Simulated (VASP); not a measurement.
Pd, 3 atoms in the cell. Symmetry: P6/mmm, No. 191, hexagonal system. Conventional cell: a = 4.365 Å, b = 4.365 Å, c = 2.676 Å, α = 90.00°, β = 90.00°, γ = 120.00°. Pd (site symmetry 6/mmm) has 14 Pd at 2.68 to 2.85 Å within 3.5 Å. Pd (site symmetry -6m2) has 11 Pd at 2.52 to 2.85 Å within 3.3 Å. This isn't the form of Pd at room conditions, which is fcc.

* Program: VASP 6.6.1
* Task: relaxation of cell and atoms
* Functional: BLYP
* Potentials or basis: VASP PAW PBE potentials, release 64 (Pd)
* Cutoff: 600 eV
* k mesh: 8 × 8 × 12
* Occupations: fermi-dirac, width 0.1 eV
* Spin: no spin polarisation
* Dipole correction: no
* Further INCAR settings: ALGO = Normal; EDIFF = 1e-06; IBRION = 2; EDIFFG = -0.01; NSW = 80; ISIF = 3

Potentials or basis: VASP PAW PBE potentials, release 64 (Pd).

Launch:

```console
$ cat potpaw_PBE.64/Pd/POTCAR > POTCAR
$ mpirun -np 1 vasp_std > vasp.out
```

Hardware: 1 thread of Intel Xeon 8259CL (shared host).

Problem. Estimate the wall time of this run.

Solution. Run time: 11 min on 1 thread of Intel Xeon 8259CL, on a shared host, peak memory 0.22 GiB. Counts: scf iterations 78, k points 70, ion steps 10.
